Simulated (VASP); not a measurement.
A run of VASP 6.6.1:

File INCAR:

```
  ALGO = Normal
  EDIFF = 1E-8
  ENCUT = 420
  GGA_COMPAT = F
  ISIF = 2
  ISMEAR = -1
  LASPH = T
  LCHARG = F
  LEFG = T
  LREAL = F
  LWAVE = F
  NBANDS = 16
  NELM = 120
  PREC = Accurate
  SIGMA = 0.05
```

File KPOINTS:

```
k-points
0
Gamma
  12 12 9
```

POSCAR

```
ZrB2
1.0
    3.2282998220      0.0000000000      0.0000000000
   -1.6141499111      2.7957896569      0.0000000000
    0.0000000000      0.0000000000      3.5200000000
Zr B
1 2
Direct
    0.0000000000      0.0000000000      0.0000000000
    0.3333333333      0.6666666667      0.5000000000
    0.6666666667      0.3333333333      0.5000000000
```

Potentials or basis: VASP PAW LDA potentials, release 64 (Zr_sv, B).

Launch:

```console
$ cat potpaw_LDA.64/Zr_sv/POTCAR potpaw_LDA.64/B/POTCAR > POTCAR
$ mpirun -np 1 vasp_std > vasp.out
```

Hardware: 1 thread of Intel Xeon 8481C, with other jobs on the host.

**Question.** Estimate the wall time of this run.

**Answer.** Wall time 55 s on 1 thread of Intel Xeon 8481C, on a shared host, peak memory 0.15 GiB. Counts: scf iterations 14, k points 95.
